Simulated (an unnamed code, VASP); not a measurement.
**One calculation of GaN, two programs**

```
Ga N
1.0
     3.20657    0.00000    0.00000
    -1.60329    2.77697    0.00000
     0.00000    0.00000   28.00000
Ga N
1 1
Direct
  0.33333 0.66667 0.50000
  0.66667 0.33333 0.50000
```

Alike in both runs: functional PBE; dispersion D3(BJ); k mesh 9 × 9 × 1; occupations gaussian, width 0.1 eV; no spin polarisation.

The unnamed code relaxed the structure, and its values are those at the end. VASP's run is a single point on that final structure, the one shown.

```csv
,VASP,unnamed code
version,VASP 6.6.1,unnamed code
potentials or method,"VASP PAW PBE potentials, release 64 (Ga_d, N)","scalar-relativistic, plane waves, PAW"
plane-wave cutoff (eV),520,420
valence electrons in the cell,18,18
```

```csv
,VASP,unnamed code,unnamed code less VASP
gap on the k mesh at the Fermi level (eV),2.19,2.19,0.000
least direct gap on the mesh (eV),2.48,2.47,-0.012
```

How long it took:

- unnamed code: 7.3 s of wall time on 2 threads of an AMD EPYC 9R45 (Zen 5), started by `dft run input.yaml --threads 2 --pin off --max-ram 6144MiB --backend cpu --events-out ev --progress --plain --runs-dir out`.

Each time is that of a single run on a host shared with other jobs, which can slow it. The unnamed code's time covers its whole relaxation, of 8 steps. The unnamed code was a development build. These times show the scale of the cost.
